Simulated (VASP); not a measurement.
Write the native input for VASP 6.6.1 that does the following.

* Task: single point
* Functional: PBE
* Potentials or basis: VASP PAW PBE potentials, release 64 (Ba_sv, Zr_sv, O)
* Cutoff: 600 eV
* k mesh: 3 × 3 × 2
* Occupations: gaussian, width 0.15 eV
* Spin: no spin polarisation
* Dipole correction: no
* Further INCAR settings: ALGO = Normal; EDIFF = 1e-06; NBANDS = 42

The structure of BaZr2O5 lies in POSCAR:

```
BaZr2O5
1.0
    3.3261826638     -3.0613878456      0.0000000000
    3.3261826638      3.0613878456      0.0000000000
    0.0000000000      0.0000000000      6.5447703035
Ba Zr O
1 2 5
Direct
    0.5000000000      0.5000000000      0.0000000000
    0.0000000000      0.0000000000      0.0000000000
    0.5000000000      0.5000000000      0.5000000000
    0.2472723160      0.7527276840      0.2716834781
    0.7527276840      0.2472723160      0.2716834781
    0.2472723160      0.7527276840      0.7283165219
    0.7527276840      0.2472723160      0.7283165219
    0.0000000000      0.0000000000      0.5000000000
```

The cell was generated, and may not be a known phase.

These files were run (other wordings do the same):

INCAR

```
  ALGO = Normal
  EDIFF = 1E-6
  ENCUT = 600
  GGA = PE
  GGA_COMPAT = F
  ISIF = 2
  ISMEAR = 0
  LASPH = T
  LCHARG = F
  LREAL = F
  LWAVE = F
  NBANDS = 42
  NELM = 120
  PREC = Accurate
  SIGMA = 0.15
```

KPOINTS

```
k-points
0
Gamma
  3 3 2
```

Potentials or basis: VASP PAW PBE potentials, release 64 (Ba_sv, Zr_sv, O).

Run with:

```bash
$ cat potpaw_PBE.64/Ba_sv/POTCAR potpaw_PBE.64/Zr_sv/POTCAR potpaw_PBE.64/O/POTCAR > POTCAR
$ mpirun -np 1 vasp_std > vasp.out
```

Results of the run:

```json
{
 "Pressure": "1.6 GPa",
 "Largest force": "0.369 eV/Å",
 "Band gap on the k mesh": "zero (bands 32 and 33 overlap by 1.09 eV)"
}
```

Caveat: the k points lie up to 0.48 Å⁻¹ apart, too coarse for converged energies and pressures of a metal; spin-orbit coupling is left out, which moves the levels of the heavy elements.

Wall time 82 s on 1 thread of Intel Xeon 8481C (shared host), peak memory 0.27 GiB.
